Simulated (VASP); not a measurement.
# ZnS (P6_3mc) in VASP: relaxation of the atoms with PBE

Aim: the relaxation of the atoms of ZnS with PBE.

All numbers are computed with VASP 6.6.1; they aren't measurements. Logs are shortened: lines on timing, memory, paths and dates and some standing lists are left out, and cuts for length are marked.

## 1. The cell of the first run

Symmetry: P6_3mc, No. 186, hexagonal system. Conventional cell: a = 3.807 Å, b = 3.807 Å, c = 31.142 Å, α = 90.00°, β = 90.00°, γ = 120.00°. Within 3.1 Å of Zn (site symmetry 3m) lie 4 S at 2.33 Å. Zn (site symmetry 3m) has 4 S at 2.33 Å within 3.1 Å. Within 3.1 Å of Zn (site symmetry 3m) lie 4 S at 2.33 to 2.34 Å. Zn (site symmetry 3m) has 4 S at 2.33 Å within 3.1 Å. Zn (site symmetry 3m) has 4 S at 2.33 Å within 3.1 Å. Within 3.1 Å of S (site symmetry 3m) lie 4 Zn at 2.33 Å. S (site symmetry 3m) has 4 Zn at 2.33 Å within 3.1 Å. S (site symmetry 3m) has 4 Zn at 2.33 Å within 3.1 Å.

## 2. Relaxation of the atoms, PBE

File INCAR:

```
ALGO = Normal ; EDIFF = 1E-7
EDIFFG = -0.02 ; ENCUT = 520
GGA = PE ; IBRION = 2
ISIF = 2 ; ISMEAR = -1
LASPH = T ; LCHARG = F
LREAL = Auto ; LUSENCCL = F
LWAVE = F ; NELM = 60
NSW = 80 ; PREC = Accurate
SIGMA = 0.02
```

File KPOINTS:

```
k-points
0
Gamma
  8 8 1
```

File POSCAR:

```
ZnS
1.0
    3.8073155943      0.0000000000      0.0000000000
   -1.9036577972      3.2972320249      0.0000000000
    0.0000000000      0.0000000000     31.1424028400
Zn S
10 10
Direct
    0.6666666667      0.3333333333      0.2000337500
    0.0000000000      0.0000000000      0.7999734800
    0.6666666667      0.3333333333      0.9000316000
    0.3333333333      0.6666666667      0.7000337500
    0.3333333333      0.6666666667      0.1000484500
    0.6666666667      0.3333333333      0.6000484500
    0.0000000000      0.0000000000      0.0001010500
    0.3333333333      0.6666666667      0.4000316000
    0.0000000000      0.0000000000      0.2999734800
    0.0000000000      0.0000000000      0.5001010500
    0.6666666667      0.3333333333      0.2749385300
    0.0000000000      0.0000000000      0.0749888200
    0.6666666667      0.3333333333      0.6749697500
    0.0000000000      0.0000000000      0.8748569200
    0.3333333333      0.6666666667      0.7749385300
    0.0000000000      0.0000000000      0.5749888200
    0.3333333333      0.6666666667      0.1749697500
    0.3333333333      0.6666666667      0.4750556600
    0.6666666667      0.3333333333      0.9750556600
    0.0000000000      0.0000000000      0.3748569200
```

Potentials or basis: VASP PAW PBE potentials, release 64 (Zn, S).

Command:

```
> cat potpaw_PBE.64/Zn/POTCAR potpaw_PBE.64/S/POTCAR > POTCAR
> mpirun -np 1 vasp_std > vasp.out
```

OUTCAR:

```text
EDIFF = 1E-7
   EDIFFG = -0.02
   ENCUT = 520
   GGA = PE
   IBRION = 2
   ISIF = 2
   ISMEAR = -1
   LASPH = T
   LREAL = Auto
   NELM = 60
   NSW = 80
   PREC = Accurate

 ion  position               nearest neighbor table
   1  0.667  0.333  0.200-  17 2.33  17 2.33  17 2.33  11 2.33
   2  0.000  0.000  0.800-  14 2.33  15 2.33  15 2.33  15 2.33
   3  0.667  0.333  0.900-  14 2.33  14 2.33  14 2.33  19 2.34
   4  0.333  0.667  0.700-  13 2.33  13 2.33  13 2.33  15 2.33
   5  0.333  0.667  0.100-  12 2.33  12 2.33  12 2.33  17 2.33
   6  0.667  0.333  0.600-  16 2.33  16 2.33  16 2.33  13 2.33
[... 12 lines left out ...]
  19  0.667  0.333  0.975-   7 2.33   7 2.33   7 2.33   3 2.34
  20  0.000  0.000  0.375-   9 2.33   8 2.33   8 2.33   8 2.33

  LATTYP: Found a hexagonal cell.
 ALAT       =     3.8073155943
 C/A-ratio  =     8.1796221166

  Lattice vectors:

 A1 = (   3.8073155943,   0.0000000000,   0.0000000000)
 A2 = (  -1.9036577972,   3.2972320249,   0.0000000000)
 A3 = (   0.0000000000,   0.0000000000,  31.1424028400)

Analysis of symmetry for initial positions (statically):
=====================================================================
 Subroutine PRICEL returns:
 Original cell was already a primitive cell.

 Routine SETGRP: Setting up the symmetry group for a
 hexagonal supercell.

 Subroutine GETGRP returns: Found 12 space group operations
 (whereof  6 operations were pure point group operations)
 out of a pool of 24 trial point group operations.

The static configuration has the point symmetry C_3v.
 The point group associated with its full space group is C_6v.

Analysis of symmetry for dynamics (positions and initial velocities):
=====================================================================
 Subroutine PRICEL returns:
 Original cell was already a primitive cell.

 Routine SETGRP: Setting up the symmetry group for a
 hexagonal supercell.

 Subroutine GETGRP returns: Found 12 space group operations
 (whereof  6 operations were pure point group operations)
 out of a pool of 24 trial point group operations.

The dynamic configuration has the point symmetry C_3v.
 The point group associated with its full space group is C_6v.

 Subroutine INISYM returns: Found 12 space group operations
 (whereof  6 operations are pure point group operations),
 and found     1 'primitive' translations

----------------------------------------------------------------------------------------

                                     Primitive cell

  volume of cell :     390.9494

  direct lattice vectors                    reciprocal lattice vectors
     3.807315594  0.000000000  0.000000000     0.262652248  0.151642346 -0.000000000
    -1.903657797  3.297232025  0.000000000     0.000000000  0.303284692  0.000000000
     0.000000000  0.000000000 31.142402840     0.000000000 -0.000000000  0.032110560

  length of vectors
     3.807315594  3.807315594 31.142402840     0.303284692  0.303284692  0.032110560

  position of ions in fractional coordinates (direct lattice)
     0.666666667  0.333333333  0.200033750
     0.000000000  0.000000000  0.799973480
     0.666666667  0.333333333  0.900031600
     0.333333333  0.666666667  0.700033750
     0.333333333  0.666666667  0.100048450
     0.666666667  0.333333333  0.600048450
[... 12 lines left out ...]
     0.666666667  0.333333333  0.975055660
     0.000000000  0.000000000  0.374856920

  ion indices of the primitive-cell ions
   primitive index   ion index
                 1           1
                 2           2
                 3           3
                 4           4
                 5           5
                 6           6
[... 12 lines left out ...]
                19          19
                20          20

----------------------------------------------------------------------------------------

 KPOINTS: k-points

Automatic generation of k-mesh.
 Grid dimensions read from file:
 generate k-points for:    8    8    1

 Generating k-lattice:

  Cartesian coordinates                     Fractional coordinates (reciprocal lattice)
     0.032831531  0.018955293 -0.000000000     0.125000000  0.000000000  0.000000000
     0.000000000  0.037910587  0.000000000     0.000000000  0.125000000  0.000000000
     0.000000000 -0.000000000  0.032110560     0.000000000  0.000000000  1.000000000

  Length of vectors
     0.037910587  0.037910587  0.032110560

  Shift w.r.t. Gamma in fractional coordinates (k-lattice)
     0.000000000  0.000000000  0.000000000

 Subroutine IBZKPT returns following result:
 ===========================================

 Found     10 irreducible k-points:

 Following reciprocal coordinates:
            Coordinates               Weight
  0.000000  0.000000  0.000000      1.000000
  0.125000  0.000000  0.000000      6.000000
  0.250000  0.000000  0.000000      6.000000
  0.375000  0.000000  0.000000      6.000000
  0.500000  0.000000  0.000000      3.000000
  0.125000  0.125000  0.000000      6.000000
  0.250000  0.125000  0.000000     12.000000
  0.375000  0.125000  0.000000     12.000000
  0.250000  0.250000  0.000000      6.000000
  0.375000  0.250000  0.000000      6.000000
   k-points           NKPTS =     10   k-points in BZ     NKDIM =     10   number of bands    NBANDS=    108
   number of dos      NEDOS =    301   number of ions     NIONS =     20
   total plane-waves  NPLWV = 188160
   dimension x,y,z NGX =    28 NGY =   28 NGZ =  240
   dimension x,y,z NGXF=    56 NGYF=   56 NGZF=  480
   ions per type =              10  10
   NGX,Y,Z   is equivalent  to a cutoff of  12.23, 12.23, 12.81 a.u.
   NGXF,Y,Z  is equivalent  to a cutoff of  24.45, 24.45, 25.62 a.u.
 SYSTEM =  unknown system
   PREC   = accura    normal or accurate (medium, high low for compatibility)
   ISTART =      0    job   : 0-new  1-cont  2-samecut
   ICHARG =      2    charge: 1-file 2-atom 10-const
   ISPIN  =      1    spin polarized calculation?
   LNONCOLLINEAR =      F non collinear calculations
   LSORBIT =      F    spin-orbit coupling
   LASPH  =      T    aspherical Exc in radial PAW
   ENCUT  =  520.0 eV  38.22 Ry    6.18 a.u.   7.08  7.08 57.90*2*pi/ulx,y,z
   NELM   =     60;   NELMIN=  2; NELMDL= -5     # of ELM steps
   EDIFF  = 0.1E-06   stopping-criterion for ELM
   LREAL  =      T    real-space projection
   EDIFFG = -.2E-01   stopping-criterion for IOM
   NSW    =     80    number of steps for IOM
   IBRION =      2    ionic relax: 0-MD 1-quasi-New 2-CG
   NFREE  =      1    steps in history (QN), initial steepest desc. (CG)
   ISIF   =      2    stress and relaxation
   ISYM   =      2    0-nonsym 1-usesym 2-fastsym
   POTIM  = 0.5000    time-step for ionic-motion
   TEBEG  =    0.0;   TEEND  =   0.0 temperature during run
   PSTRESS=    0.0 pullay stress
   NELECT =     180.0000    total number of electrons
   NUPDOWN=      -1.0000    fix difference up-down
   EMIN   =  10.00;   EMAX   =-10.00  energy-range for DOS
   EFERMI =   0.00;   METHOD = LEGACY
   ISMEAR =    -1;   SIGMA  =   0.02  broadening in eV -4-tet -1-fermi 0-gaus
   EFERMI_NEDOS =   21; number of points for ismear=-14 and -15
   IALGO  =     38    algorithm
   IMIX   =      4    mixing-type and parameters
     AMIX     =   0.40;   BMIX     =  1.00
     AMIX_MAG =   1.60;   BMIX_MAG =  1.00
  volume/ion in A,a.u.               =      19.55       131.91
  Fermi-wavevector in a.u.,A,eV,Ry     =   1.264131  2.388862 21.742488  1.598028
  Thomas-Fermi vector in A             =   2.397452
   LORBIT       =      0    0 simple, 1 ext, 2 COOP (PROOUT), +10 PAW based schemes
   GGA     = PE    functional components
   LHFCALC =     F    Hartree Fock is set to
   AEXX    =    0.0000 exact exchange contribution
   IVDW    =     0    specifies the selected vdW correction
   LEPSILON=     F    determine dielectric tensor
   LRPA    =     F    only Hartree local field effects (RPA)
 conjugate gradient relaxation of ions
 non-spin polarized calculation
  energy-cutoff  :      520.00
  volume of cell :      390.95
 maximum number of plane-waves:     10571
   NGX = 15   NGY = 15   NGZ =115

 number of electron     179.9999925 magnetization

 Free energy of the ion-electron system (eV)
  ---------------------------------------------------
  ext. energy  EPLUGINS =         0.00000000
  ---------------------------------------------------
  free energy    TOTEN  =       -68.41983193 eV

  energy without entropy =      -68.41983193  energy(sigma->0) =      -68.41983193

 E-fermi :   2.6431     XC(G=0):  -9.6715

 val. band max:        2.1987899819   @ k =   0.0000   0.0000   0.0000
 cond. band min:       4.3649181228   @ k =   0.0000   0.0000   0.0000
 fundamental gap:      2.1661281408
 Fermi energy:         2.6430593420

 k-point     1 :       0.0000    0.0000    0.0000
  band No.  band energies     occupation
      1     -11.0132      2.00000
      2     -10.9391      2.00000
      3     -10.9335      2.00000
      4     -10.7261      2.00000
      5     -10.7225      2.00000
      6     -10.4384      2.00000
[... 94 lines left out ...]
    101       8.4686      0.00000
    102       8.5316      0.00000

 k-point     2 :       0.1250    0.0000    0.0000
  band No.  band energies     occupation
      1     -10.9071      2.00000
      2     -10.8361      2.00000
      3     -10.8305      2.00000
      4     -10.6320      2.00000
      5     -10.6285      2.00000
      6     -10.3584      2.00000
[... 94 lines left out ...]
    101       7.8185      0.00000
    102       7.8364      0.00000

 k-point     3 :       0.2500    0.0000    0.0000
  band No.  band energies     occupation
      1     -10.6223      2.00000
      2     -10.5612      2.00000
      3     -10.5558      2.00000
      4     -10.3863      2.00000
      5     -10.3830      2.00000
      6     -10.1571      2.00000
[... 94 lines left out ...]
    101       7.1275      0.00000
    102       7.1470      0.00000

 k-point     4 :       0.3750    0.0000    0.0000
  band No.  band energies     occupation
      1     -10.2689      2.00000
      2     -10.2259      2.00000
      3     -10.2210      2.00000
      4     -10.1034      2.00000
      5     -10.1007      2.00000
      6      -9.9488      2.00000
[... 94 lines left out ...]
    101       6.7372      0.00000
    102       6.8457      0.00000

 k-point     5 :       0.5000    0.0000    0.0000
  band No.  band energies     occupation
      1     -10.0706      2.00000
      2     -10.0450      2.00000
      3     -10.0402      2.00000
      4      -9.9680      2.00000
      5      -9.9662      2.00000
      6      -9.8701      2.00000
[... 94 lines left out ...]
    101       6.6213      0.00000
    102       6.6321      0.00000

 k-point     6 :       0.1250    0.1250    0.0000
  band No.  band energies     occupation
      1     -10.7111      2.00000
      2     -10.6465      2.00000
      3     -10.6411      2.00000
      4     -10.4616      2.00000
      5     -10.4582      2.00000
      6     -10.2173      2.00000
[... 94 lines left out ...]
    101       7.5699      0.00000
    102       7.6551      0.00000

 k-point     7 :       0.2500    0.1250    0.0000
  band No.  band energies     occupation
      1     -10.3868      2.00000
      2     -10.3365      2.00000
      3     -10.3313      2.00000
      4     -10.1932      2.00000
      5     -10.1901      2.00000
      6     -10.0101      2.00000
[... 94 lines left out ...]
    101       7.2319      0.00000
    102       7.3853      0.00000

 k-point     8 :       0.3750    0.1250    0.0000
  band No.  band energies     occupation
      1     -10.0839      2.00000
      2     -10.0551      2.00000
      3     -10.0506      2.00000
      4      -9.9715      2.00000
      5      -9.9696      2.00000
      6      -9.8684      2.00000
[... 94 lines left out ...]
    101       7.0963      0.00000
    102       7.2284      0.00000

 k-point     9 :       0.2500    0.2500    0.0000
  band No.  band energies     occupation
      1     -10.0962      2.00000
      2     -10.0650      2.00000
      3     -10.0601      2.00000
      4      -9.9758      2.00000
      5      -9.9730      2.00000
      6      -9.8673      2.00000
[... 94 lines left out ...]
    101       8.1107      0.00000
    102       8.1439      0.00000

 k-point    10 :       0.3750    0.2500    0.0000
  band No.  band energies     occupation
      1      -9.9143      2.00000
      2      -9.9030      2.00000
      3      -9.8990      2.00000
      4      -9.8666      2.00000
      5      -9.8655      2.00000
      6      -9.8240      2.00000
[... 94 lines left out ...]
    101       7.9685      0.00000
    102       8.0317      0.00000
 [bands above 102 left out]

------------------------ aborting loop because EDIFF is reached ----------------------------------------

  FORCE on cell =-STRESS in cart. coord.  units (eV):
  Direction    XX          YY          ZZ          XY          YZ          ZX
  --------------------------------------------------------------------------------------
  -------------------------------------------------------------------------------------
  Total        6.0053040      6.0053040      5.8861872     -0.0000000      0.0000000      0.0000000
  in kB       24.6107627     24.6107627     24.1226020     -0.0000000      0.0000000      0.0000000
  external PRESSURE =      24.4480425 kB  Pullay stress =       0.0000000 kB

 VOLUME and BASIS-vectors are now :
 -----------------------------------------------------------------------------
  energy-cutoff  :      520.00
  volume of cell :      390.95
      direct lattice vectors                 reciprocal lattice vectors
     3.807315594  0.000000000  0.000000000     0.262652248  0.151642346 -0.000000000
    -1.903657797  3.297232025  0.000000000     0.000000000  0.303284692  0.000000000
     0.000000000  0.000000000 31.142402840     0.000000000 -0.000000000  0.032110560

 POSITION                                       TOTAL-FORCE (eV/Angst)
 -----------------------------------------------------------------------------------
      1.90366      1.09908      6.22953         0.000000      0.000000     -0.005322
      0.00000      0.00000     24.91310         0.000000      0.000000     -0.005824
      1.90366      1.09908     28.02915        -0.000000      0.000000     -0.002288
     -0.00000      2.19815     21.80073         0.000000     -0.000000     -0.005322
     -0.00000      2.19815      3.11575        -0.000000     -0.000000     -0.001552
      1.90366      1.09908     18.68695         0.000000      0.000000     -0.001552
[... 12 lines left out ...]
      1.90366      1.09908     30.36558         0.000000      0.000000     -0.000374
      0.00000      0.00000     11.67395         0.000000     -0.000000      0.000153
 -----------------------------------------------------------------------------------
    total drift:                               -0.000004     -0.000006      0.001553

  FREE ENERGIE OF THE ION-ELECTRON SYSTEM (eV)
  ---------------------------------------------------
  free  energy   TOTEN  =       -68.4198319347 eV

  energy  without entropy=      -68.4198319347  energy(sigma->0) =      -68.41983193

 reached required accuracy - stopping structural energy minimisation
```

Wall time 86 s (1 × NVIDIA H100 80GB with 1 thread of Intel Xeon 8481C, shared host); peak memory 1.4 GiB.

Results:

```yaml
Free_energy: -68.4198 eV
Pressure_after_relaxing: 2.4 GPa
Largest_force_after_relaxing: 0.006 eV/Å
Band_gap_on_the_k_mesh: 2.17 eV
```

Forces on the atoms (eV/Å):
```
Zn   0.000  0.000 -0.005
Zn   0.000  0.000 -0.006
Zn   0.000  0.000 -0.002
Zn   0.000  0.000 -0.005
Zn   0.000  0.000 -0.002
Zn   0.000  0.000 -0.002
Zn   0.000  0.000  0.005
Zn   0.000  0.000 -0.002
Zn   0.000  0.000 -0.006
Zn   0.000  0.000  0.005
S    0.000  0.000  0.003
S    0.000  0.000  0.005
S    0.000  0.000  0.002
S    0.000  0.000  0.000
S    0.000  0.000  0.003
S    0.000  0.000  0.005
S    0.000  0.000  0.002
S    0.000  0.000  0.000
S    0.000  0.000  0.000
S    0.000  0.000  0.000
```

Final structure:
```xyz
20
Lattice="3.8073 0.0000 0.0000 -1.9037 3.2972 0.0000 0.0000 0.0000 31.1424" Properties=species:S:1:pos:R:3 pbc="T T T"
Zn    1.9037    1.0991    6.2295
Zn    0.0000    0.0000   24.9131
Zn    1.9037    1.0991   28.0291
Zn    0.0000    2.1982   21.8007
Zn    0.0000    2.1982    3.1157
Zn    1.9037    1.0991   18.6870
Zn    0.0000    0.0000    0.0031
Zn    0.0000    2.1982   12.4579
Zn    0.0000    0.0000    9.3419
Zn    0.0000    0.0000   15.5743
S     1.9037    1.0991    8.5622
S     0.0000    0.0000    2.3353
S     1.9037    1.0991   21.0202
S     0.0000    0.0000   27.2451
S     0.0000    2.1982   24.1334
S     0.0000    0.0000   17.9065
S     0.0000    2.1982    5.4490
S     0.0000    2.1982   14.7944
S     1.9037    1.0991   30.3656
S     0.0000    0.0000   11.6739
```

Levels at points of the mesh, in eV from the valence-band top:
```
           k point  band 88  band 89  band 90  band 91  band 92  band 93
(0.00, 0.00, 0.00)    -0.02     0.00     0.00     2.17     2.76     2.81
(0.50, 0.00, 0.00)    -1.03    -1.01    -0.88     3.36     3.45     3.47
```

Caveat: the relaxation stopped at its first step, so nothing moved.
